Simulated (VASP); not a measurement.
**Al2BiSb: single point with PBE**

Crystal: Al2BiSb.

```xyz
4
Lattice="2.1991 1.2696 7.2642 -2.1991 1.2696 7.2642 0.0000 -2.5393 7.2642" Properties=species:S:1:pos:R:3 pbc="T T T"
Sb    0.0000    0.0000    0.0001
Bi    0.0000    0.0000   10.9081
Al    0.0000    0.0000   13.6557
Al    0.0000    0.0000    2.6769
```

This cell differs from its parent crystal: epitaxial xy strain -0.8%.

```json
{
  "Program": "VASP 6.6.1",
  "Task": "single point",
  "Functional": "PBE",
  "Potentials or basis": "VASP PAW PBE potentials, release 64 (Sb, Bi_d, Al)",
  "Cutoff": "520 eV",
  "k mesh": "8 × 8 × 8",
  "Occupations": "fermi-dirac, width 0.02 eV",
  "Spin": "no spin polarisation"
}
```

The pressure is 1.9 GPa, the largest force is 0.013 eV/Å and the band gap on the k mesh is 0.44 eV.

Forces in eV/Å, atoms in the order of the input:
```
Sb   0.000  0.000  0.001
Bi   0.000  0.000  0.013
Al   0.000  0.000 -0.008
Al   0.000  0.000 -0.006
```

Stress tensor (GPa, compression positive):
```
2.21 0.00 0.00
0.00 2.21 0.00
0.00 0.00 1.42
```

Levels at points of the mesh, in eV from the valence-band top:
```tsv
k point	band 11	band 12	band 13	band 14	band 15	band 16
(0.00, 0.00, 0.00)	-0.18	0.00	0.00	0.44	0.97	2.87
(0.50, 0.00, 0.00)	-2.74	-1.96	-1.55	1.56	1.87	3.80
(0.50, 0.50, 0.00)	-2.30	-1.07	-0.99	0.70	1.04	1.32
(0.50, 0.50, 0.50)	-0.88	-0.35	-0.35	1.25	1.32	3.43
```

Run time: 3.4 min on 1 thread of Intel(R) Xeon(R) 6975P-C (Granite Rapids), with other jobs on the host, peak memory 0.59 GiB.

Caveat: the cell differs from its parent crystal (epitaxial xy strain -0.8%); spin-orbit coupling is left out, which moves the levels of the heavy elements. A k mesh can miss the band edges.
